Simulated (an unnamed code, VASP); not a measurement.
# One calculation of AlGa3N4, two programs

```xyz
8
Lattice="4.3054 0.0000 0.0000 0.0000 4.3054 0.0000 0.0000 0.0000 4.3054" Properties=species:S:1:pos:R:3 pbc="T T T"
Al    0.0000    0.0000    0.0000
Ga    2.1527    2.1527    0.0000
Ga    2.1527    0.0000    2.1527
Ga    0.0000    2.1527    2.1527
N     3.2498    3.2498    1.0557
N     3.2498    1.0557    3.2498
N     1.0557    3.2498    3.2498
N     1.0557    1.0557    1.0557
```

Alike in both runs: task single point; functional LDA; k mesh 6 × 6 × 6; occupations gaussian, width 0.05 eV; no spin polarisation.

```csv
,VASP,unnamed code
version,VASP 6.6.1,unnamed code
potentials or method,"VASP PAW LDA potentials, release 64 (Al, Ga_d, N_h)","scalar-relativistic, plane waves, PAW"
plane-wave cutoff (eV),1330,520
valence electrons in the cell,62,62
```

|  | VASP | unnamed code | unnamed code less VASP |
| --- | --- | --- | --- |
| gap on the k mesh at the Fermi level (eV) | 3.17 | 3.16 | -0.010 |
| least direct gap on the mesh (eV) | 3.17 | 3.16 | -0.010 |
| pressure (GPa) | 21.6 | 20.3 | -1.32 |
| rms of the force components (eV/Å) | 0.029 | 0.017 | -0.0123 |

The unnamed code warns that its potentials were made for another functional, while VASP's fit it. LDA's correlation is that of Perdew and Zunger in VASP and of Perdew and Wang (1992) in the unnamed code. Atom by atom the forces differ by 0.012 eV/Å (rms over components).

Cost of the runs:

- unnamed code: 4.1 s of wall time on 2 threads of an Arm Neoverse V2, started by `dft run input.yaml --threads 2 --pin off --max-ram 4096MiB --backend cpu --events-out ev --progress --plain --runs-dir out`.

Each time is that of a single run on a shared host, so it is rough. A run may also have computed things that aren't shown. The unnamed code was a development build.
